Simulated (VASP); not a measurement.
# GaSb4 (I4/mmm) in VASP: a series of runs

The runs below take GaSb4 through single point, with PBE.

Program: VASP 6.6.1. These are calculated values, not measurements. Logs are shortened: lines on timing, memory, paths and dates and some standing lists are left out, and cuts for length are marked.

### Step 1. The cell of the first run

Symmetry: I4/mmm, No. 139, tetragonal system. The conventional cell has a = 4.987 Å, b = 4.987 Å, c = 9.765 Å, α = 90.00°, β = 90.00°, γ = 90.00°. Within 3.1 Å of Ga (site symmetry 4/mmm) lie 6 Sb at 2.31 to 2.49 Å. Within 3.1 Å of Sb (site symmetry 4mm) lie 1 Ga at 2.31 Å. Within 3.6 Å of Sb (site symmetry mmm) lie 2 Ga at 2.49 Å and 12 Sb at 3.40 to 3.58 Å.

The cell was generated, and may not be a known phase.

### Step 2. Single point, PBE

File INCAR:

```
ALGO = Normal ; EDIFF = 1E-7
ENCUT = 520 ; GGA = PE
ISIF = 2 ; ISMEAR = 0
LASPH = T ; LCHARG = F
LREAL = F ; LWAVE = F
NBANDS = 24 ; NELM = 100
PREC = Accurate ; SIGMA = 0.1
```

File KPOINTS:

```
k-points
0
Gamma
  6 6 6
```

File POSCAR:

```
GaSb4
1.0
   -2.4935995900      2.4935995900      4.8825292300
    2.4935995900     -2.4935995900      4.8825292300
    2.4935995900      2.4935995900     -4.8825292300
Ga Sb
1 4
Direct
    0.0000000000      0.0000000000      0.0000000000
    0.2370000000      0.2370000000      0.0000000000
    0.7630000000      0.7630000000      0.0000000000
    0.5000000000      0.0000000000      0.5000000000
    0.0000000000      0.5000000000      0.5000000000
```

Potentials or basis: VASP PAW PBE potentials, release 64 (Ga_d, Sb).

Launch:

```console
> cat potpaw_PBE.64/Ga_d/POTCAR potpaw_PBE.64/Sb/POTCAR > POTCAR
> mpirun -np 1 vasp_std > vasp.out
```

OUTCAR:

```text
EDIFF = 1E-7
   ENCUT = 520
   GGA = PE
   ISIF = 2
   ISMEAR = 0
   LASPH = T
   LREAL = F
   NELM = 100
   PREC = Accurate

 ion  position               nearest neighbor table
   1  0.000  0.000  0.000-   2 2.31   3 2.31   4 2.49   5 2.49   5 2.49   4 2.49
   2  0.237  0.237  0.000-   1 2.31   4 3.40   5 3.40   5 3.40   4 3.40   3 3.54   3 3.54   3 3.54
                             3 3.54   5 3.58   4 3.58   4 3.58   5 3.58
   3  0.763  0.763  0.000-   1 2.31   4 3.40   5 3.40   5 3.40   4 3.40   2 3.54   2 3.54   2 3.54
                             2 3.54   5 3.58   4 3.58   5 3.58   4 3.58
   4  0.500  0.000  0.500-   1 2.49   1 2.49   2 3.40   3 3.40   2 3.40   3 3.40   5 3.53   5 3.53
                             5 3.53   5 3.53   3 3.58   2 3.58   2 3.58   3 3.58
   5  0.000  0.500  0.500-   1 2.49   1 2.49   2 3.40   3 3.40   2 3.40   3 3.40   4 3.53   4 3.53
                             4 3.53   4 3.53   2 3.58   3 3.58   2 3.58   3 3.58

  LATTYP: Found a body centered tetragonal cell.
 ALAT       =     4.9871991800
 C/A-ratio  =     1.9580245560

  Lattice vectors:

 A1 = (  -2.4935995900,   2.4935995900,   4.8825292300)
 A2 = (   2.4935995900,  -2.4935995900,   4.8825292300)
 A3 = (   2.4935995900,   2.4935995900,  -4.8825292300)

Analysis of symmetry for initial positions (statically):
=====================================================================
 Subroutine PRICEL returns:
 Original cell was already a primitive cell.

 Routine SETGRP: Setting up the symmetry group for a
 body centered tetragonal supercell.

 Subroutine GETGRP returns: Found 16 space group operations
 (whereof 16 operations were pure point group operations)
 out of a pool of 16 trial point group operations.

The static configuration has the point symmetry D_4h.

Analysis of symmetry for dynamics (positions and initial velocities):
=====================================================================
 Subroutine PRICEL returns:
 Original cell was already a primitive cell.

 Routine SETGRP: Setting up the symmetry group for a
 body centered tetragonal supercell.

 Subroutine GETGRP returns: Found 16 space group operations
 (whereof 16 operations were pure point group operations)
 out of a pool of 16 trial point group operations.

The dynamic configuration has the point symmetry D_4h.

 Subroutine INISYM returns: Found 16 space group operations
 (whereof 16 operations are pure point group operations),
 and found     1 'primitive' translations

----------------------------------------------------------------------------------------

                                     Primitive cell

  volume of cell :     121.4390

  direct lattice vectors                    reciprocal lattice vectors
    -2.493599590  2.493599590  4.882529230     0.000000000  0.200513347  0.102405941
     2.493599590 -2.493599590  4.882529230     0.200513347  0.000000000  0.102405941
     2.493599590  2.493599590 -4.882529230     0.200513347  0.200513347  0.000000000

  length of vectors
     6.022887141  6.022887141  6.022887141     0.225150126  0.225150126  0.283568695

  position of ions in fractional coordinates (direct lattice)
     0.000000000  0.000000000  0.000000000
     0.237000000  0.237000000  0.000000000
     0.763000000  0.763000000  0.000000000
     0.500000000  0.000000000  0.500000000
     0.000000000  0.500000000  0.500000000

  ion indices of the primitive-cell ions
   primitive index   ion index
                 1           1
                 2           2
                 3           3
                 4           4
                 5           5

----------------------------------------------------------------------------------------

 KPOINTS: k-points

Automatic generation of k-mesh.
 Grid dimensions read from file:
 generate k-points for:    6    6    6

 Generating k-lattice:

  Cartesian coordinates                     Fractional coordinates (reciprocal lattice)
     0.000000000  0.033418891  0.017067657     0.166666667 -0.000000000  0.000000000
     0.033418891  0.000000000  0.017067657    -0.000000000  0.166666667  0.000000000
     0.033418891  0.033418891  0.000000000     0.000000000  0.000000000  0.166666667

  Length of vectors
     0.037525021  0.037525021  0.047261449

  Shift w.r.t. Gamma in fractional coordinates (k-lattice)
     0.000000000  0.000000000  0.000000000

 Subroutine IBZKPT returns following result:
 ===========================================

 Found     30 irreducible k-points:

 Following reciprocal coordinates:
            Coordinates               Weight
  0.000000  0.000000  0.000000      1.000000
  0.166667 -0.000000  0.000000      8.000000
  0.333333  0.000000 -0.000000      8.000000
  0.500000 -0.000000  0.000000      4.000000
  0.166667  0.166667 -0.000000      8.000000
  0.333333  0.166667 -0.000000     16.000000
[... 16 lines left out ...]
 -0.333333 -0.333333  0.166667      8.000000
 -0.166667 -0.333333  0.166667      8.000000
[... 78 lines left out ...]
      2      -7.5626      2.00000
      3      -7.4448      2.00000
      4      -7.4448      2.00000
      5      -7.3752      2.00000
      6      -5.2204      2.00000
[... 16 lines left out ...]
     23      12.2191      0.00000
     24      15.3950      0.00000

 k-point     2 :       0.1667   -0.0000    0.0000
  band No.  band energies     occupation
      1      -7.7275      2.00000
      2      -7.5602      2.00000
      3      -7.4471      2.00000
      4      -7.4446      2.00000
      5      -7.3774      2.00000
      6      -5.0366      2.00000
[... 16 lines left out ...]
     23      13.1844      0.00000
     24      14.4602      0.00000

 k-point     3 :       0.3333    0.0000   -0.0000
  band No.  band energies     occupation
      1      -7.7251      2.00000
      2      -7.5557      2.00000
      3      -7.4516      2.00000
      4      -7.4441      2.00000
      5      -7.3817      2.00000
      6      -4.5236      2.00000
[... 16 lines left out ...]
     23      14.5473      0.00000
     24      14.7610      0.00000

 k-point     4 :       0.5000   -0.0000    0.0000
  band No.  band energies     occupation
      1      -7.7240      2.00000
      2      -7.5536      2.00000
      3      -7.4538      2.00000
      4      -7.4438      2.00000
      5      -7.3839      2.00000
      6      -4.0626      2.00000
[... 16 lines left out ...]
     23      13.2710      0.00000
     24      15.3970      0.00000

 k-point     5 :       0.1667    0.1667   -0.0000
  band No.  band energies     occupation
      1      -7.7258      2.00000
      2      -7.5576      2.00000
      3      -7.4469      2.00000
      4      -7.4465      2.00000
      5      -7.3796      2.00000
      6      -4.7890      2.00000
[... 16 lines left out ...]
     23      13.1810      0.00000
     24      14.3063      0.00000

 k-point     6 :       0.3333    0.1667   -0.0000
  band No.  band energies     occupation
      1      -7.7240      2.00000
      2      -7.5525      2.00000
      3      -7.4513      2.00000
      4      -7.4463      2.00000
      5      -7.3841      2.00000
      6      -4.2412      2.00000
[... 16 lines left out ...]
     23      13.7214      0.00000
     24      14.1058      0.00000
[... 379 lines left out ...]
 k-point    21 :      -0.3333    0.5000    0.1667
  band No.  band energies     occupation
      1      -7.7227      2.00000
      2      -7.5527      2.00000
      3      -7.4511      2.00000
      4      -7.4458      2.00000
      5      -7.3841      2.00000
      6      -3.9364      2.00000
[... 16 lines left out ...]
     23      13.9926      0.00000
     24      14.1661      0.00000

 k-point    22 :      -0.1667    0.5000    0.1667
  band No.  band energies     occupation
      1      -7.7233      2.00000
      2      -7.5559      2.00000
      3      -7.4511      2.00000
      4      -7.4436      2.00000
      5      -7.3817      2.00000
      6      -4.2199      2.00000
[... 16 lines left out ...]
     23      13.7266      0.00000
     24      14.0353      0.00000

 k-point    23 :      -0.3333   -0.3333    0.1667
  band No.  band energies     occupation
      1      -7.7231      2.00000
      2      -7.5579      2.00000
      3      -7.4463      2.00000
      4      -7.4457      2.00000
      5      -7.3796      2.00000
      6      -4.4356      2.00000
[... 16 lines left out ...]
     23      13.1018      0.00000
     24      13.2153      0.00000

 k-point    24 :      -0.1667   -0.3333    0.1667
  band No.  band energies     occupation
      1      -7.7246      2.00000
      2      -7.5605      2.00000
      3      -7.4463      2.00000
      4      -7.4438      2.00000
      5      -7.3774      2.00000
      6      -4.7750      2.00000
[... 16 lines left out ...]
     23      13.3676      0.00000
     24      13.4502      0.00000

 [... further k-points ...]

------------------------ aborting loop because EDIFF is reached ----------------------------------------

  FORCE on cell =-STRESS in cart. coord.  units (eV):
  Direction    XX          YY          ZZ          XY          YZ          ZX
  --------------------------------------------------------------------------------------
  -------------------------------------------------------------------------------------
  Total       12.5109776     12.5109776     19.8251901      0.0000000     -0.0000000      0.0000000
  in kB      165.0606498    165.0606498    261.5589975      0.0000000     -0.0000000      0.0000000
  external PRESSURE =     197.2267657 kB  Pullay stress =       0.0000000 kB

 VOLUME and BASIS-vectors are now :
 -----------------------------------------------------------------------------
  energy-cutoff  :      520.00
  volume of cell :      121.44
      direct lattice vectors                 reciprocal lattice vectors
    -2.493599590  2.493599590  4.882529230     0.000000000  0.200513347  0.102405941
     2.493599590 -2.493599590  4.882529230     0.200513347  0.000000000  0.102405941
     2.493599590  2.493599590 -4.882529230     0.200513347  0.200513347  0.000000000

 POSITION                                       TOTAL-FORCE (eV/Angst)
 -----------------------------------------------------------------------------------
      0.00000      0.00000      0.00000        -0.000000     -0.000000      0.000000
      0.00000      0.00000      2.31432         0.000000      0.000000      4.632141
      0.00000      0.00000      7.45074         0.000000      0.000000     -4.632141
      0.00000      2.49360      0.00000        -0.000000     -0.000000      0.000000
      2.49360      0.00000      0.00000        -0.000000     -0.000000      0.000000
 -----------------------------------------------------------------------------------
    total drift:                               -0.000000      0.000000      0.000000

  FREE ENERGIE OF THE ION-ELECTRON SYSTEM (eV)
  ---------------------------------------------------
  free  energy   TOTEN  =       -14.6238327342 eV

  energy  without entropy=      -14.6016057862  energy(sigma->0) =      -14.61271926
```

Run time: 71 s. Hardware: 1 thread of Intel Xeon 6975P-C (Granite Rapids), shared host; peak memory 0.34 GiB.

Results:

| Property | Result |
| --- | --- |
| Free energy | -14.6238 eV |
| Pressure | 19.7 GPa |
| Largest force | 4.632 eV/Å |
| Band gap on the k mesh | zero (an odd number of electrons rules out a gap without spin polarisation) |

Forces on the atoms (eV/Å):
```
Ga   0.000  0.000  0.000
Sb   0.000  0.000  4.632
Sb   0.000  0.000 -4.632
Sb   0.000  0.000  0.000
Sb   0.000  0.000  0.000
```

Caveat: the stress differs along the axes, from 17 to 26 GPa; spin-orbit coupling is left out, which moves the levels of the heavy elements; an odd number of electrons without spin polarisation forces a metal; a magnetic or distorted state may lie lower.

### Step 3. Single point, PBE

This run uses another cell than the first one, of 27.69 Å³/atom.

File INCAR:

```
ALGO = Normal
EDIFF = 1E-6
ENCUT = 520
GGA = PE
ISIF = 2
ISMEAR = 0
LASPH = T
LCHARG = F
LREAL = F
LWAVE = F
NBANDS = 24
NELM = 100
PREC = Accurate
SIGMA = 0.1
```

KPOINTS is that of step 2.

File POSCAR:

```
GaSb4
1.0
   -2.7712140747      2.7712140747      4.5076783477
    2.7712140747     -2.7712140747      4.5076783477
    2.7712140747      2.7712140747     -4.5076783477
Ga Sb
1 4
Direct
    0.0000000000      0.0000000000      0.0000000000
    0.3251154490      0.3251154490      0.0000000000
    0.6748845510      0.6748845510      0.0000000000
    0.5000000000      0.0000000000      0.5000000000
    0.0000000000      0.5000000000      0.5000000000
```

Potentials or basis: VASP PAW PBE potentials, release 64 (Ga_d, Sb).

Launch:

```console
> cat potpaw_PBE.64/Ga_d/POTCAR potpaw_PBE.64/Sb/POTCAR > POTCAR
> mpirun -np 1 vasp_std > vasp.out
```

Wall time 60 s (1 thread of Intel Xeon 6975P-C (Granite Rapids), shared host); peak memory 0.35 GiB.

Results (log left out):

```yaml
Free_energy: -18.5796 eV
Pressure: 0.1 GPa
Largest_force: 0.016 eV/Å
Band_gap_on_the_k_mesh: zero (an odd number of electrons rules out a gap without spin polarisation)
```

Forces in eV/Å, atoms in the order of the input:
```
Ga   0.000  0.000  0.000
Sb   0.000  0.000  0.016
Sb   0.000  0.000 -0.016
Sb   0.000  0.000  0.000
Sb   0.000  0.000  0.000
```

Stress tensor (GPa, compression positive):
```
 0.28  0.00  0.00
 0.00  0.28  0.00
 0.00  0.00 -0.13
```

Levels at points of the mesh, in eV from the Fermi level:
| k point | band 13 | band 14 | band 15 | band 16 | band 17 | band 18 | band 19 | band 20 | band 21 | band 22 |
| --- | --- | --- | --- | --- | --- | --- | --- | --- | --- | --- |
| (0.00, 0.00, 0.00) | -2.92 | -2.08 | -2.08 | -1.78 | -1.78 | -1.53 | -0.87 | 3.22 | 3.50 | 4.50 |
| (0.50, 0.00, 0.00) | -3.48 | -1.84 | -1.20 | -0.35 | 0.35 | 0.55 | 1.49 | 2.39 | 2.45 | 4.08 |
| (0.50, 0.50, 0.00) | -1.29 | -0.97 | -0.58 | 0.31 | 0.50 | 0.87 | 1.86 | 2.62 | 2.83 | 2.83 |
| (0.50, 0.50, 0.50) | -1.33 | -1.33 | -0.53 | -0.50 | 0.23 | 0.41 | 0.51 | 0.51 | 2.66 | 2.66 |

Caveat: spin-orbit coupling is left out, which moves the levels of the heavy elements; an odd number of electrons without spin polarisation forces a metal; a magnetic or distorted state may lie lower.

### Step 4. Single point, PBE

This run uses another cell than the first one, of 28.03 Å³/atom.

File INCAR:

```
SYSTEM = GaSb4
PREC     = Accurate       ! precision mode
ENCUT    = 520            ! plane-wave cutoff, eV
EDIFF    = 1E-7           ! SCF threshold, eV
ISMEAR   = 0              ! smearing method
SIGMA    = 0.1            ! smearing width, eV
LREAL    = .FALSE.        ! projectors in reciprocal space
LASPH    = .TRUE.         ! aspherical terms in the spheres
NELM     = 80             ! most SCF steps
ALGO     = Normal         ! electronic algorithm
ISIF     = 2              ! what is computed and relaxed
LWAVE    = .FALSE.        ! write WAVECAR
LCHARG   = .FALSE.        ! write CHGCAR
GGA      = PE             ! functional
NBANDS   = 24             ! bands
```

File KPOINTS:

```
Automatic mesh
0
G
  10 10 10
  0 0 0
```

File POSCAR:

```
GaSb4
1.0
   -2.7838288579      2.7838288579      4.5205545519
    2.7838288579     -2.7838288579      4.5205545519
    2.7838288579      2.7838288579     -4.5205545519
Ga Sb
1 4
Direct
    0.0000000000      0.0000000000      0.0000000000
    0.3292236009      0.3292236009      0.0000000000
    0.6707763991      0.6707763991      0.0000000000
    0.5000000000      0.0000000000      0.5000000000
    0.0000000000      0.5000000000      0.5000000000
```

Launch:

```console
> cat potpaw_PBE.64/Ga_d/POTCAR potpaw_PBE.64/Sb/POTCAR > POTCAR
> mpirun -np 1 vasp_std > vasp.out
```

Run time: 3.9 min. Hardware: 1 thread of Intel Xeon 6975P-C (Granite Rapids), shared host; peak memory 0.51 GiB.

The run converged. Its results:

```
Free energy            : -18.6116 eV
Pressure               : 0.0 GPa
Band gap on the k mesh : zero (an odd number of electrons rules out a gap without spin polarisation)
```

Forces in eV/Å, atoms in the order of the input:
```
Ga   0.000  0.000  0.000
Sb   0.000  0.000 -0.002
Sb   0.000  0.000  0.002
Sb   0.000  0.000  0.000
Sb   0.000  0.000  0.000
```

Levels at points of the mesh, in eV from the Fermi level:
| k point | band 13 | band 14 | band 15 | band 16 | band 17 | band 18 | band 19 | band 20 | band 21 | band 22 |
| --- | --- | --- | --- | --- | --- | --- | --- | --- | --- | --- |
| (0.00, 0.00, 0.00) | -2.79 | -2.10 | -2.10 | -1.70 | -1.70 | -1.50 | -1.01 | 3.20 | 3.51 | 4.52 |
| (0.50, 0.00, 0.00) | -3.45 | -1.83 | -1.17 | -0.33 | 0.27 | 0.49 | 1.56 | 2.47 | 2.49 | 4.00 |
| (0.50, 0.50, 0.00) | -1.32 | -0.85 | -0.55 | 0.25 | 0.43 | 0.81 | 1.72 | 2.67 | 2.75 | 2.77 |
| (0.50, 0.50, 0.50) | -1.40 | -1.40 | -0.67 | -0.50 | 0.33 | 0.39 | 0.49 | 0.49 | 2.75 | 2.75 |

Caveat: spin-orbit coupling is left out, which moves the levels of the heavy elements; an odd number of electrons without spin polarisation forces a metal; a magnetic or distorted state may lie lower.

### Step 5. Overview

| cell | k mesh | gap on the mesh (eV) | pressure (GPa) | largest force (eV/Å) |
| --- | --- | --- | --- | --- |
| a = 6.023 Å, angles 131.1, 131.1, 71.7°, 5 atoms, atomic positions A | 6 × 6 × 6 | none | 19.7 | 4.63 |
| a = 5.973 Å, angles 124.7, 124.7, 82.0°, 5 atoms, atomic positions B | 6 × 6 × 6 | none | 0.1 | 0.02 |
| a = 5.995 Å, angles 124.7, 124.7, 82.1°, 5 atoms, atomic positions C | 10 × 10 × 10 | none | 0.0 | - |

Alike in all rows: task single point; level PBE; potentials or basis VASP PAW PBE potentials, release 64 (Ga_d, Sb); no spin polarisation; cutoff (eV) 520; smearing gaussian 0.1 eV.

Caveats: spin-orbit coupling is left out, which moves the levels of the heavy elements; an odd number of electrons without spin polarisation forces a metal; a magnetic or distorted state may lie lower; the stress differs along the axes, from 17 to 26 GPa (at least some runs).

Total energies depend on the potentials used, so only differences within one code and one set of settings carry meaning.
